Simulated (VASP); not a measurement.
# RuSe (Fm-3m) in VASP: single point with r2SCAN+U

Aim: the single point of RuSe with r2SCAN+U.

All numbers are computed with VASP 6.6.1; they aren't measurements. Logs are shortened: lines on timing, memory, paths and dates and some standing lists are left out, and cuts for length are marked.

**1. The cell of the first run**

Symmetry: Fm-3m, No. 225, cubic system. The conventional cell has a = 5.355 Å, b = 5.355 Å, c = 5.355 Å, α = 90.00°, β = 90.00°, γ = 90.00°. Within 3.5 Å of Ru (site symmetry m-3m) lie 6 Se at 2.68 Å. Within 3.5 Å of Se (site symmetry m-3m) lie 6 Ru at 2.68 Å.

**2. Single point, r2SCAN+U, collinear spin, ferromagnetic start**

Input file POSCAR:

```
RuSe
1.0
    0.0000000000      2.6776164100      2.6776164100
    2.6776164100      0.0000000000      2.6776164100
    2.6776164100      2.6776164100      0.0000000000
Ru Se
1 1
Direct
    0.5000000000      0.5000000000      0.5000000000
    0.0000000000      0.0000000000      0.0000000000
```

Input file INCAR.step1:

```
SYSTEM = RuSe
PREC = Accurate
ENCUT = 550
ISMEAR = 0
SIGMA = 0.05
LREAL = .FALSE.
LASPH = .TRUE.
NELM = 200
ISPIN = 2
MAGMOM = 2.37 0.04
LMAXMIX = 4
LDAU = .TRUE.
LDAUTYPE = 2
LDAUL = 2 -1
LDAUU = 2 0
LDAUJ = 0 0
NBANDS = 21
GGA = PE
ALGO = Normal
EDIFF = 1E-5
LWAVE = .TRUE.
LCHARG = .FALSE.
GGA_COMPAT = .FALSE.
```

Input file INCAR.step2:

```
SYSTEM = RuSe
PREC = Accurate
ENCUT = 550
EDIFF = 1E-6
ISMEAR = 0
SIGMA = 0.05
LREAL = .FALSE.
LASPH = .TRUE.
NELM = 200
ALGO = Normal
ISIF = 2
LWAVE = .FALSE.
LCHARG = .FALSE.
ISPIN = 2
MAGMOM = 2.37 0.04
LORBIT = 11
LMAXMIX = 4
LDAU = .TRUE.
LDAUTYPE = 2
LDAUL = 2 -1
LDAUU = 2 0
LDAUJ = 0 0
LDAUPRINT = 1
METAGGA = R2SCAN
LMIXTAU = .TRUE.
NBANDS = 21
ISTART = 1
GGA_COMPAT = .FALSE.
```

Input file KPOINTS:

```
regular mesh
0
G
  6 6 6
  0 0 0
```

Potentials or basis: VASP PAW PBE potentials, release 64 (Ru_pv, Se).

Command:

```bash
> cat potpaw_PBE.64/Ru_pv/POTCAR potpaw_PBE.64/Se/POTCAR > POTCAR
> cp INCAR.step1 INCAR
> mpirun -np 1 vasp_std > vasp.out
> cp INCAR.step2 INCAR
> mpirun -np 1 vasp_std > vasp.out
```

OUTCAR:

```text
SYSTEM = RuSe
   PREC = Accurate
   ENCUT = 550
   EDIFF = 1E-6
   ISMEAR = 0
   LREAL = .FALSE.
   LASPH = .TRUE.
   NELM = 200
   ISIF = 2
   ISPIN = 2
   LORBIT = 11
   METAGGA = R2SCAN
   ISTART = 1

 ion  position               nearest neighbor table
   1  0.500  0.500  0.500-   2 2.68   2 2.68   2 2.68   2 2.68   2 2.68   2 2.68
   2  0.000  0.000  0.000-   1 2.68   1 2.68   1 2.68   1 2.68   1 2.68   1 2.68

  LATTYP: Found a face centered cubic cell.
 ALAT       =     5.3552328200

  Lattice vectors:

 A1 = (   0.0000000000,   2.6776164100,   2.6776164100)
 A2 = (   2.6776164100,   0.0000000000,   2.6776164100)
 A3 = (   2.6776164100,   2.6776164100,   0.0000000000)

Analysis of symmetry for initial positions (statically):
=====================================================================
 Subroutine PRICEL returns:
 Original cell was already a primitive cell.

 Routine SETGRP: Setting up the symmetry group for a
 face centered cubic supercell.

 Subroutine GETGRP returns: Found 48 space group operations
 (whereof 48 operations were pure point group operations)
 out of a pool of 48 trial point group operations.

The static configuration has the point symmetry O_h .

Analysis of symmetry for dynamics (positions and initial velocities):
=====================================================================
 Subroutine PRICEL returns:
 Original cell was already a primitive cell.

 Routine SETGRP: Setting up the symmetry group for a
 face centered cubic supercell.

 Subroutine GETGRP returns: Found 48 space group operations
 (whereof 48 operations were pure point group operations)
 out of a pool of 48 trial point group operations.

The dynamic configuration has the point symmetry O_h .

Analysis of structural, dynamic, and magnetic symmetry:
=====================================================================
 Subroutine PRICEL returns:
 Original cell was already a primitive cell.

 Routine SETGRP: Setting up the symmetry group for a
 face centered cubic supercell.

 Subroutine GETGRP returns: Found 48 space group operations
 (whereof 48 operations were pure point group operations)
 out of a pool of 48 trial point group operations.

The overall configuration has the point symmetry O_h .

 Subroutine INISYM returns: Found 48 space group operations
[... 158 lines left out ...]
  o =  0.7458  v =  0.0000 -0.0000 -0.1457 -0.0000  0.9893  0.0000  0.0000  0.0000  0.0000  0.0000      0.0000  0.0000  0.0000  0.0000  0.0000  0.0000  0.0000  0.0000  0.0000  0.0000
  o =  0.7458  v =  0.0000 -0.0000 -0.9893  0.0000 -0.1457  0.0000  0.0000  0.0000  0.0000  0.0000      0.0000  0.0000  0.0000  0.0000  0.0000  0.0000  0.0000  0.0000  0.0000  0.0000
  o =  0.8760  v =  0.0000  0.7277  0.0000  0.6859  0.0000  0.0000  0.0000  0.0000  0.0000  0.0000      0.0000  0.0000  0.0000  0.0000  0.0000  0.0000  0.0000  0.0000  0.0000  0.0000
  o =  0.8760  v =  0.0000  0.6859 -0.0000 -0.7277  0.0000  0.0000  0.0000  0.0000  0.0000  0.0000      0.0000  0.0000  0.0000  0.0000  0.0000  0.0000  0.0000  0.0000  0.0000  0.0000
  o =  0.8760  v =  1.0000  0.0000  0.0000  0.0000  0.0000  0.0000  0.0000  0.0000  0.0000  0.0000      0.0000  0.0000  0.0000  0.0000  0.0000  0.0000  0.0000  0.0000  0.0000  0.0000

 number of electron      20.0000002 magnetization       2.4437313

 Free energy of the ion-electron system (eV)
  ---------------------------------------------------
  ext. energy  EPLUGINS =         0.00000000
  ---------------------------------------------------
  free energy    TOTEN  =       -36.80456902 eV

  energy without entropy =      -36.80174048  energy(sigma->0) =      -36.80315475

 E-fermi :   7.2152     XC(G=0): -11.8611

 val. band max:        7.2147230046   @ k =   0.5000   0.1667   0.0000
 cond. band min:       7.3219706965   @ k =  -0.3333   0.5000   0.1667
 fundamental gap:      0.1072476919
 Fermi energy:         7.2152083586

 spin component 1

 k-point     1 :       0.0000    0.0000    0.0000
  band No.  band energies     occupation
      1     -37.9408      1.00000
      2     -37.9408      1.00000
      3     -37.9408      1.00000
      4      -8.1838      1.00000
      5       3.4594      1.00000
      6       3.4594      1.00000
[... 373 lines left out ...]
     20      22.9449      0.00000
     21      25.4273      0.00000
 Fermi energy:         7.2152083586

 spin component 2

 k-point     1 :       0.0000    0.0000    0.0000
  band No.  band energies     occupation
      1     -35.6498      1.00000
      2     -35.6498      1.00000
      3     -35.6498      1.00000
      4      -8.1041      1.00000
      5       5.6525      1.00000
      6       5.6525      1.00000
[... 373 lines left out ...]
     20      22.9452      0.00000
     21      26.0729      0.00000

------------------------ aborting loop because EDIFF is reached ----------------------------------------

  FORCE on cell =-STRESS in cart. coord.  units (eV):
  Direction    XX          YY          ZZ          XY          YZ          ZX
  --------------------------------------------------------------------------------------
  -------------------------------------------------------------------------------------
  Total       -1.0539872     -1.0539872     -1.0539872      0.0000000      0.0000000      0.0000000
  in kB      -43.9815821    -43.9815821    -43.9815821      0.0000000      0.0000000      0.0000000
  external PRESSURE =     -43.9815821 kB  Pullay stress =       0.0000000 kB

 VOLUME and BASIS-vectors are now :
 -----------------------------------------------------------------------------
  energy-cutoff  :      550.00
  volume of cell :       38.40
      direct lattice vectors                 reciprocal lattice vectors
     0.000000000  2.677616410  2.677616410    -0.186733245  0.186733245  0.186733245
     2.677616410  0.000000000  2.677616410     0.186733245 -0.186733245  0.186733245
     2.677616410  2.677616410  0.000000000     0.186733245  0.186733245 -0.186733245

 POSITION                                       TOTAL-FORCE (eV/Angst)
 -----------------------------------------------------------------------------------
      2.67762      2.67762      2.67762        -0.000000     -0.000000      0.000000
      0.00000      0.00000      0.00000         0.000000      0.000000      0.000000
 -----------------------------------------------------------------------------------
    total drift:                                0.000000     -0.000000      0.000000

  FREE ENERGIE OF THE ION-ELECTRON SYSTEM (eV)
  ---------------------------------------------------
  free  energy   TOTEN  =       -36.8045690173 eV

  energy  without entropy=      -36.8017404788  energy(sigma->0) =      -36.80315475

 total charge

# of ion       s       p       d       tot
------------------------------------------
    1        0.233   6.128   5.981  12.341
    2        1.449   2.368   0.071   3.887
--------------------------------------------------
tot          1.682   8.495   6.051  16.229

 magnetization (x)

# of ion       s       p       d       tot
------------------------------------------
    1        0.043   0.028   2.210   2.280
    2        0.030   0.013   0.010   0.054
--------------------------------------------------
tot          0.073   0.041   2.220   2.334
```

It took 87 s on 1 thread of Intel Xeon 8481C, shared host; peak memory 0.21 GiB.

What came out:

```
Free energy                                           : -36.8046 eV
Pressure                                              : -4.4 GPa
Net moment                                            : 2.44 μB per cell
Site moments                                          : Ru +2.28; Se +0.05 μB
Valence electrons inside the program's atomic spheres : Ru 12.34; Se 3.89
```

Levels at points of the mesh, in eV from the Fermi level:
Spin up:
| k point | band 7 | band 8 | band 9 | band 10 | band 11 | band 12 | band 13 | band 14 | band 15 | band 16 |
| --- | --- | --- | --- | --- | --- | --- | --- | --- | --- | --- |
| (0.00, 0.00, 0.00) | -3.76 | -3.58 | -3.58 | -1.67 | -1.67 | -1.67 | 2.73 | 8.01 | 10.00 | 11.00 |
| (0.50, 0.00, 0.00) | -5.76 | -2.89 | -2.89 | -2.12 | 2.21 | 2.21 | 3.62 | 6.71 | 6.71 | 8.00 |
| (0.50, 0.50, 0.00) | -3.24 | -3.24 | -3.15 | -2.63 | -2.63 | -1.65 | 1.95 | 7.85 | 8.01 | 11.66 |
Spin down:
```
           k point  band 7  band 8  band 9  band 10  band 11  band 12
(0.00, 0.00, 0.00)   -1.56   -1.34   -1.34    -1.34    -0.50    -0.49
(0.50, 0.00, 0.00)   -4.29   -0.07   -0.07     0.38     3.85     4.27
(0.50, 0.50, 0.00)   -3.15   -2.43    0.11     0.23     0.23     1.60
```

Eigenvalues of the final occupation matrices:
```csv
site,spin,trace,eigenvalues
site 1 d,1,4.12,0.75 0.75 0.88 0.88 0.88
site 1 d,2,1.90,0.25 0.25 0.47 0.47 0.47
```

Caveat: the cell stands under tension; the PAW data sets were made with another functional, which shifts forces and pressure a little. The state reached can hang on the start; a lower one may exist.
